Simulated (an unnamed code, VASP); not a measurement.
**SiC in VASP and in the unnamed code**

File INCAR:

```
  PREC = Accurate
  ENCUT = 600
  EDIFF = 1E-6
  ISMEAR = 0
  SIGMA = 0.05
  LREAL = False
  LASPH = True
  NELM = 120
  ALGO = Normal
  ISIF = 2
  LWAVE = False
  LCHARG = True
  GGA = PS
  LELF = True
  LVHAR = True
  NBANDS = 16
  GGA_COMPAT = False
```

The input KPOINTS:

```
Automatic mesh
0
Gamma
  12 12 6
```

File POSCAR:

```
SiC
1.0
    2.9588230357     -0.0306927887     -0.0776243819
   -1.5059922526      2.6460961787      0.0218233575
   -0.1273888518     -0.0321933518      4.7965467208
Si C
2 2
Direct
    0.3507308013      0.6892903555     -0.0010826490
    0.6670710915      0.3302521088      0.5056049571
    0.3253762202      0.6461492124      0.3801388109
    0.6568218870      0.3343083234      0.8853388811
```

Input for the unnamed code:

```yaml
crystal:
  lattice:
    - [2.9588230357, -0.0306927887, -0.0776243819]
    - [-1.5059922526, 2.6460961787, 0.0218233575]
    - [-0.1273888518, -0.0321933518, 4.7965467208]
  atoms:
    - { symbol: Si, position: [0.3507308013, 0.6892903555, -0.001082649] }
    - { symbol: Si, position: [0.6670710915, 0.3302521088, 0.5056049571] }
    - { symbol: C, position: [0.3253762202, 0.6461492124, 0.3801388109] }
    - { symbol: C, position: [0.656821887, 0.3343083234, 0.8853388811] }
basis:
  ecutwfc: "550 eV"
kpoints:
  mp_grid: { grid: [12, 12, 6] }
hamiltonian:
  xc: pbesol
scf:
  occupations: { method: gaussian, width: 0.05 }
output:
  forces: true
  eigenvalues: true
  stress: true
```

Alike in both runs: task single point; functional PBEsol; k mesh 12 × 12 × 6; occupations gaussian, width 0.05 eV; no spin polarisation.

|  | VASP | unnamed code |
| --- | --- | --- |
| version | VASP 6.6.1 | unnamed code |
| potentials or method | VASP PAW PBE potentials, release 64 (Si, C) | scalar-relativistic, plane waves, PAW |
| plane-wave cutoff (eV) | 600 | 550 |
| valence electrons in the cell | 16 | 16 |

|  | VASP | unnamed code | unnamed code less VASP |
| --- | --- | --- | --- |
| gap on the k mesh at the Fermi level (eV) | 1.62 | 1.63 | +0.011 |
| rms of the force components (eV/Å) | 0.718 | 0.716 | -0.0011 |

VASP's potentials were made for PBE, not for PBEsol. Atom by atom the forces differ by 0.003 eV/Å (rms over components).

Time and hardware:

|  | VASP | unnamed code |
| --- | --- | --- |
| wall time | not given | 6.5 s |
| run on | 1 core | 2 threads |
| processor | virtual AMD Turin | Intel Xeon 6975P-C (Granite Rapids) |
| launch command | `mpirun -np 1 vasp_std > vasp.out` | `dft run input.yaml --threads 2 --pin off --max-ram 5120MiB --backend cpu --events-out ev --progress --plain --runs-dir out` |

Each run was timed once on a host shared with other jobs, which can slow it. A run may also have computed things that aren't shown. The unnamed code was a development build.
